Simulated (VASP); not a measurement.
# Si2Sb2Te (R-3m) in VASP: single point with PBE

Aim: the single point of Si2Sb2Te with PBE.

Program: VASP 6.6.1. These are calculated values, not measurements. Logs are shortened: lines on timing, memory, paths and dates and some standing lists are left out, and cuts for length are marked.

## 1. The cell of the first run

It takes space group R-3m (No. 166, trigonal). Conventional cell: a = 4.069 Å, b = 4.069 Å, c = 25.417 Å, α = 90.00°, β = 90.00°, γ = 120.00°. Within 3.6 Å of Si (site symmetry 3m) lie 3 Sb at 2.74 Å and 3 Te at 2.92 Å. Within 3.6 Å of Sb (site symmetry 3m) lie 3 Si at 2.74 Å and 3 Sb at 3.20 Å. Within 4.1 Å of Te (site symmetry -3m) lie 6 Si at 2.92 Å and 6 Sb at 3.93 Å and 6 Te at 4.07 Å.

## 2. Single point, PBE

Input file INCAR:

```
SYSTEM = Si2Sb2Te
ALGO = Normal ; EDIFF = 1E-6
ENCUT = 500 ; GGA = PE
GGA_COMPAT = .False. ; ISIF = 2
ISMEAR = 0 ; LASPH = .True.
LCHARG = .False. ; LREAL = .False.
LWAVE = .False. ; NBANDS = 20
NELM = 120 ; PREC = Accurate
SIGMA = 0.2
```

Input file KPOINTS:

```
k-points
0
Gamma
  5 5 5
  0 0 0
```

Input file POSCAR:

```
Si2Sb2Te
1.0
    2.0345887560      1.1746703659      8.4722242301
   -2.0345887560      1.1746703659      8.4722242301
    0.0000000000     -2.3493407319      8.4722242301
Si Sb Te
2 2 1
Direct
    0.5981489134      0.5981489134      0.5981489134
    0.4018510866      0.4018510866      0.4018510866
    0.2092769788      0.2092769788      0.2092769788
    0.7907230212      0.7907230212      0.7907230212
    0.0000000000      0.0000000000      0.0000000000
```

Potentials or basis: VASP PAW PBE potentials, release 64 (Si, Sb, Te).

On the command line:

```console
cat potpaw_PBE.64/Si/POTCAR potpaw_PBE.64/Sb/POTCAR potpaw_PBE.64/Te/POTCAR > POTCAR
mpirun -np 1 vasp_std > vasp.out
```

OUTCAR:

```text
SYSTEM = Si2Sb2Te
   EDIFF = 1E-6
   ENCUT = 500
   GGA = PE
   ISIF = 2
   ISMEAR = 0
   LASPH = .True.
   LREAL = .False.
   NELM = 120
   PREC = Accurate

 ion  position               nearest neighbor table
   1  0.598  0.598  0.598-   3 2.74   3 2.74   3 2.74   5 2.92   5 2.92   5 2.92
   2  0.402  0.402  0.402-   4 2.74   4 2.74   4 2.74   5 2.92   5 2.92   5 2.92
   3  0.209  0.209  0.209-   1 2.74   1 2.74   1 2.74   4 3.20   4 3.20   4 3.20
   4  0.791  0.791  0.791-   2 2.74   2 2.74   2 2.74   3 3.20   3 3.20   3 3.20
   5  0.000  0.000  0.000-   1 2.92   2 2.92   1 2.92   1 2.92   2 2.92   2 2.92

  LATTYP: Found a trigonal (rhomboedric) cell.
 ALAT       =     8.7919272790
 COS(alpha) =     0.8928936792

  Lattice vectors:

 A1 = (   2.0345887560,   1.1746703659,   8.4722242301)
 A2 = (  -2.0345887560,   1.1746703659,   8.4722242301)
 A3 = (   0.0000000000,  -2.3493407319,   8.4722242301)

Analysis of symmetry for initial positions (statically):
=====================================================================
 Subroutine PRICEL returns:
 Original cell was already a primitive cell.

 Routine SETGRP: Setting up the symmetry group for a
 trigonal (rhombohedral) supercell.

 Subroutine GETGRP returns: Found 12 space group operations
 (whereof 12 operations were pure point group operations)
 out of a pool of 12 trial point group operations.

The static configuration has the point symmetry D_3d.

Analysis of symmetry for dynamics (positions and initial velocities):
=====================================================================
 Subroutine PRICEL returns:
 Original cell was already a primitive cell.

 Routine SETGRP: Setting up the symmetry group for a
 trigonal (rhombohedral) supercell.

 Subroutine GETGRP returns: Found 12 space group operations
 (whereof 12 operations were pure point group operations)
 out of a pool of 12 trial point group operations.

The dynamic configuration has the point symmetry D_3d.

 Subroutine INISYM returns: Found 12 space group operations
 (whereof 12 operations are pure point group operations),
 and found     1 'primitive' translations

----------------------------------------------------------------------------------------

                                     Primitive cell

  volume of cell :     121.4902

  direct lattice vectors                    reciprocal lattice vectors
     2.034588756  1.174670366  8.472224230     0.245749908  0.141883776  0.039344253
    -2.034588756  1.174670366  8.472224230    -0.245749908  0.141883776  0.039344253
     0.000000000 -2.349340732  8.472224230     0.000000000 -0.283767551  0.039344253

  length of vectors
     8.791927279  8.791927279  8.791927279     0.286482100  0.286482100  0.286482100

  position of ions in fractional coordinates (direct lattice)
     0.598148913  0.598148913  0.598148913
     0.401851087  0.401851087  0.401851087
     0.209276979  0.209276979  0.209276979
     0.790723021  0.790723021  0.790723021
     0.000000000  0.000000000  0.000000000

  ion indices of the primitive-cell ions
   primitive index   ion index
                 1           1
                 2           2
                 3           3
                 4           4
                 5           5

----------------------------------------------------------------------------------------

 KPOINTS: k-points

Automatic generation of k-mesh.
 Grid dimensions read from file:
 generate k-points for:    5    5    5

 Generating k-lattice:

  Cartesian coordinates                     Fractional coordinates (reciprocal lattice)
     0.049149982  0.028376755  0.007868851     0.200000000 -0.000000000  0.000000000
    -0.049149982  0.028376755  0.007868851    -0.000000000  0.200000000  0.000000000
     0.000000000 -0.056753510  0.007868851     0.000000000  0.000000000  0.200000000

  Length of vectors
     0.057296420  0.057296420  0.057296420

  Shift w.r.t. Gamma in fractional coordinates (k-lattice)
     0.000000000  0.000000000  0.000000000

 Subroutine IBZKPT returns following result:
 ===========================================

 Found     19 irreducible k-points:

 Following reciprocal coordinates:
            Coordinates               Weight
  0.000000  0.000000  0.000000      1.000000
  0.200000 -0.000000 -0.000000      6.000000
  0.400000  0.000000 -0.000000      6.000000
  0.200000  0.200000 -0.000000      6.000000
  0.400000  0.200000 -0.000000     12.000000
 -0.400000  0.200000  0.000000     12.000000
[... 11 lines left out ...]
  0.400000  0.400000  0.400000      2.000000
 -0.400000  0.400000  0.400000      6.000000
   k-points           NKPTS =     19   k-points in BZ     NKDIM =     19   number of bands    NBANDS=     20
   number of dos      NEDOS =    301   number of ions     NIONS =      5
   total plane-waves  NPLWV = 262144
   dimension x,y,z NGX =    64 NGY =   64 NGZ =   64
   dimension x,y,z NGXF=   128 NGYF=  128 NGZF=  128
   ions per type =               2   2   1
   NGX,Y,Z   is equivalent  to a cutoff of  12.10, 12.10, 12.10 a.u.
   NGXF,Y,Z  is equivalent  to a cutoff of  24.20, 24.20, 24.20 a.u.
 SYSTEM =  Si2Sb2Te
   PREC   = accura    normal or accurate (medium, high low for compatibility)
   ISTART =      0    job   : 0-new  1-cont  2-samecut
   ICHARG =      2    charge: 1-file 2-atom 10-const
   ISPIN  =      1    spin polarized calculation?
   LNONCOLLINEAR =      F non collinear calculations
   LSORBIT =      F    spin-orbit coupling
   LASPH  =      T    aspherical Exc in radial PAW
   ENCUT  =  500.0 eV  36.75 Ry    6.06 a.u.  16.03 16.03 16.03*2*pi/ulx,y,z
   NELM   =    120;   NELMIN=  2; NELMDL= -5     # of ELM steps
   EDIFF  = 0.1E-05   stopping-criterion for ELM
   LREAL  =      F    real-space projection
   EDIFFG = 0.1E-04   stopping-criterion for IOM
   NSW    =      0    number of steps for IOM
   IBRION =     -1    ionic relax: 0-MD 1-quasi-New 2-CG
   NFREE  =      0    steps in history (QN), initial steepest desc. (CG)
   ISIF   =      2    stress and relaxation
   ISYM   =      2    0-nonsym 1-usesym 2-fastsym
   POTIM  = 0.5000    time-step for ionic-motion
   TEBEG  =    0.0;   TEEND  =   0.0 temperature during run
   PSTRESS=    0.0 pullay stress
   NELECT =      24.0000    total number of electrons
   NUPDOWN=      -1.0000    fix difference up-down
   EMIN   =  10.00;   EMAX   =-10.00  energy-range for DOS
   EFERMI =   0.00;   METHOD = LEGACY
   ISMEAR =     0;   SIGMA  =   0.20  broadening in eV -4-tet -1-fermi 0-gaus
   EFERMI_NEDOS =   21; number of points for ismear=-14 and -15
   IALGO  =     38    algorithm
   IMIX   =      4    mixing-type and parameters
     AMIX     =   0.40;   BMIX     =  1.00
     AMIX_MAG =   1.60;   BMIX_MAG =  1.00
  volume/ion in A,a.u.               =      24.30       163.97
  Fermi-wavevector in a.u.,A,eV,Ry     =   0.953450  1.801760 12.368618  0.909068
  Thomas-Fermi vector in A             =   2.082107
   LORBIT       =      0    0 simple, 1 ext, 2 COOP (PROOUT), +10 PAW based schemes
   GGA     = PE    functional components
   LHFCALC =     F    Hartree Fock is set to
   AEXX    =    0.0000 exact exchange contribution
   IVDW    =     0    specifies the selected vdW correction
   LEPSILON=     F    determine dielectric tensor
   LRPA    =     F    only Hartree local field effects (RPA)
 non-spin polarized calculation
 Gauss-broadening in eV      SIGMA  =   0.20
  energy-cutoff  :      500.00
  volume of cell :      121.49
 maximum number of plane-waves:      3121
   NGX = 33   NGY = 33   NGZ = 33

 number of electron      23.9999999 magnetization

 Free energy of the ion-electron system (eV)
  ---------------------------------------------------
  ext. energy  EPLUGINS =         0.00000000
  ---------------------------------------------------
  free energy    TOTEN  =       -21.12499448 eV

  energy without entropy =      -21.07085951  energy(sigma->0) =      -21.09792700

 E-fermi :   7.5769     XC(G=0):  -9.9634

 val. band max:        7.5593237369   @ k =  -0.2000   0.4000   0.2000
 cond. band min:       7.6434291774   @ k =   0.4000   0.0000  -0.0000
 fundamental gap:      0.0841054404
 Fermi energy:         7.5768819044

 k-point     1 :       0.0000    0.0000    0.0000
  band No.  band energies     occupation
      1      -5.6603      2.00000
      2      -3.7215      2.00000
      3      -3.2266      2.00000
      4       2.3213      2.00000
      5       2.3974      2.00000
      6       5.9083      2.00000
[... 12 lines left out ...]
     19      11.7330      0.00000
     20      11.7330      0.00000

 k-point     2 :       0.2000   -0.0000   -0.0000
  band No.  band energies     occupation
      1      -5.2593      2.00000
      2      -3.4472      2.00000
      3      -2.7272      2.00000
      4       1.4263      2.00000
      5       2.5232      2.00000
      6       4.2302      2.00000
[... 12 lines left out ...]
     19      11.1504      0.00000
     20      11.9565      0.00000

 k-point     3 :       0.4000    0.0000   -0.0000
  band No.  band energies     occupation
      1      -4.2812      2.00000
      2      -2.6716      2.00000
      3      -1.8050      2.00000
      4      -0.2607      2.00000
      5       1.1784      2.00000
      6       1.9727      2.00000
[... 12 lines left out ...]
     19      13.0869      0.00000
     20      13.5619      0.00000

 k-point     4 :       0.2000    0.2000   -0.0000
  band No.  band energies     occupation
      1      -5.2457      2.00000
      2      -3.5682      2.00000
      3      -2.5840      2.00000
      4       1.6563      2.00000
      5       2.0098      2.00000
      6       3.9907      2.00000
[... 314 lines left out ...]
 k-point    18 :       0.4000    0.4000    0.4000
  band No.  band energies     occupation
      1      -5.5202      2.00000
      2      -4.4797      2.00000
      3      -2.0892      2.00000
      4       0.2992      2.00000
      5       4.7673      2.00000
      6       5.9212      2.00000
[... 12 lines left out ...]
     19      10.5323      0.00000
     20      10.7859      0.00000

 k-point    19 :      -0.4000    0.4000    0.4000
  band No.  band energies     occupation
      1      -5.1279      2.00000
      2      -4.0864      2.00000
      3      -1.7656      2.00000
      4       0.4570      2.00000
      5       2.8008      2.00000
      6       3.6750      2.00000
[... 12 lines left out ...]
     19      12.1556      0.00000
     20      12.2134      0.00000

------------------------ aborting loop because EDIFF is reached ----------------------------------------

  FORCE on cell =-STRESS in cart. coord.  units (eV):
  Direction    XX          YY          ZZ          XY          YZ          ZX
  --------------------------------------------------------------------------------------
  -------------------------------------------------------------------------------------
  Total        0.1626872      0.1626872     -0.1836109      0.0000000      0.0000000      0.0000000
  in kB        2.1454706      2.1454706     -2.4214059      0.0000000      0.0000000      0.0000000
  external PRESSURE =       0.6231784 kB  Pullay stress =       0.0000000 kB

 VOLUME and BASIS-vectors are now :
 -----------------------------------------------------------------------------
  energy-cutoff  :      500.00
  volume of cell :      121.49
      direct lattice vectors                 reciprocal lattice vectors
     2.034588756  1.174670366  8.472224230     0.245749908  0.141883776  0.039344253
    -2.034588756  1.174670366  8.472224230    -0.245749908  0.141883776  0.039344253
     0.000000000 -2.349340732  8.472224230     0.000000000 -0.283767551  0.039344253

 POSITION                                       TOTAL-FORCE (eV/Angst)
 -----------------------------------------------------------------------------------
      0.00000     -0.00000     15.20296         0.000000     -0.000000      0.045623
      0.00000     -0.00000     10.21372         0.000000      0.000000     -0.045623
      0.00000     -0.00000      5.31912         0.000000      0.000000     -0.023595
      0.00000     -0.00000     20.09755         0.000000     -0.000000      0.023595
      0.00000      0.00000      0.00000         0.000000     -0.000000      0.000000
 -----------------------------------------------------------------------------------
    total drift:                               -0.000000     -0.000000      0.000000

  FREE ENERGIE OF THE ION-ELECTRON SYSTEM (eV)
  ---------------------------------------------------
  free  energy   TOTEN  =       -21.1249944821 eV

  energy  without entropy=      -21.0708595112  energy(sigma->0) =      -21.09792700
```

Wall time 2.3 min (1 thread of Intel Xeon 8481C, shared host); peak memory 0.56 GiB.

What came out:

```yaml
Free_energy: -21.1250 eV
Pressure: 0.1 GPa
Largest_force: 0.046 eV/Å
Band_gap_on_the_k_mesh: zero (bands 12 and 13 overlap by 1.25 eV)
```

Forces on the atoms (eV/Å):
```
Si   0.000  0.000  0.046
Si   0.000  0.000 -0.046
Sb   0.000  0.000 -0.024
Sb   0.000  0.000  0.024
Te   0.000  0.000  0.000
```

Levels at points of the mesh, in eV from the Fermi level:
```tsv
k point	band 8	band 9	band 10	band 11	band 12	band 13	band 14	band 15	band 16	band 17
(0.00, 0.00, 0.00)	-0.95	-0.95	-0.20	-0.20	0.17	0.18	1.25	1.25	1.61	2.14
```

Caveat: the k points lie up to 0.36 Å⁻¹ apart, too coarse for converged energies and pressures of a metal; spin-orbit coupling is left out, which moves the levels of the heavy elements.

The gap in the log of VASP goes by the Fermi energy; the results here count the filled bands.